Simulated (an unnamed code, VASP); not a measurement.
# Ir in VASP and in the unnamed code

File INCAR:

```
SYSTEM = Ir
PREC = Accurate
ENCUT = 520
EDIFF = 1E-7
ISMEAR = 0
SIGMA = 0.1
LREAL = .False.
LASPH = .True.
NELM = 100
ALGO = Fast
ISIF = 2
LWAVE = .False.
LCHARG = .False.
LDIPOL = .True.
IDIPOL = 3
DIPOL = 0.5 0.5 0.500
GGA = PS
NBANDS = 20
```

Contents of KPOINTS:

```
Automatic mesh
0
Gamma
  15 15 1
  0 0 0
```

Contents of POSCAR:

```
Ir
1.0
    2.7083818992      0.0000000000      0.0000000000
   -1.3541909496      2.3455275278      0.0000000000
    0.0000000000      0.0000000000     19.4227691210
Ir
3
Direct
    0.6666666667      0.3333333333      0.3861447332
    0.3333333333      0.6666666667      0.5000000000
    0.0000000000      0.0000000000      0.6138552668
```

Input for the unnamed code:

```yaml
crystal:
  lattice:
    - [2.7083818992, 0.0, 0.0]
    - [-1.3541909496, 2.3455275278, 0.0]
    - [0.0, 0.0, 19.422769121]
  atoms:
    - { symbol: Ir, position: [0.6666666667, 0.3333333333, 0.3861447332] }
    - { symbol: Ir, position: [0.3333333333, 0.6666666667, 0.5] }
    - { symbol: Ir, position: [0.0, 0.0, 0.6138552668] }
basis:
  ecutwfc: 420
kpoints:
  mp_grid: { grid: [15, 15, 1] }
hamiltonian:
  xc: pbesol
scf:
  occupations: { method: gaussian, width: 0.1 }
output:
  forces: true
  stress: true
  eigenvalues: true
  write_density: true
  write_potential: true
  elf: true
  volumetric_format: npy
efield:
  axis: 3
  dipole_correction: true
  ramp_width: 0.04
```

Alike in both runs: task single point; functional PBEsol; k mesh 15 × 15 × 1; occupations gaussian, width 0.1 eV; no spin polarisation.

|  | VASP | unnamed code |
| --- | --- | --- |
| version | VASP 6.6.1 | unnamed code |
| potentials or method | VASP PAW PBE potentials, release 64 (Ir) | scalar-relativistic, plane waves, PAW |
| plane-wave cutoff (eV) | 520 | 420 |
| valence electrons in the cell | 27 | 51 |

|  | VASP | unnamed code | unnamed code less VASP |
| --- | --- | --- | --- |
| gap on the k mesh at the Fermi level (eV) | none | none | - |
| rms of the force components (eV/Å) | 0.321 | 0.344 | +0.0228 |

VASP's potentials were made for PBE, not for PBEsol. Atom by atom the forces differ by 0.023 eV/Å (rms over components). A gap of «none» marks a metal or a gap that the smearing closes. VASP's potentials hold 27 valence electrons a cell and the unnamed code's 51, so a difference there can come from the potentials and not from the codes. The unnamed code's warnings: xc potential rough in thin density.

Neither program's run includes spin-orbit coupling.

Cost of the runs:

|  | VASP | unnamed code |
| --- | --- | --- |
| wall time | not given | 15 s |
| run on | 1 core | 1 thread |
| processor | Intel Xeon Platinum 8259CL (Skylake/Cascade Lake) | Arm Neoverse V1 |
| launch command | `mpirun -np 1 vasp_std > vasp.out` | `dft run input.yaml --threads 1 --pin off --max-ram 2560MiB --backend cpu --events-out ev --progress --plain --runs-dir out` |

Each run was timed once on a host shared with other jobs, which can slow it. A time includes anything else that the run computed. The unnamed code was a development build. These times show the scale of the cost.
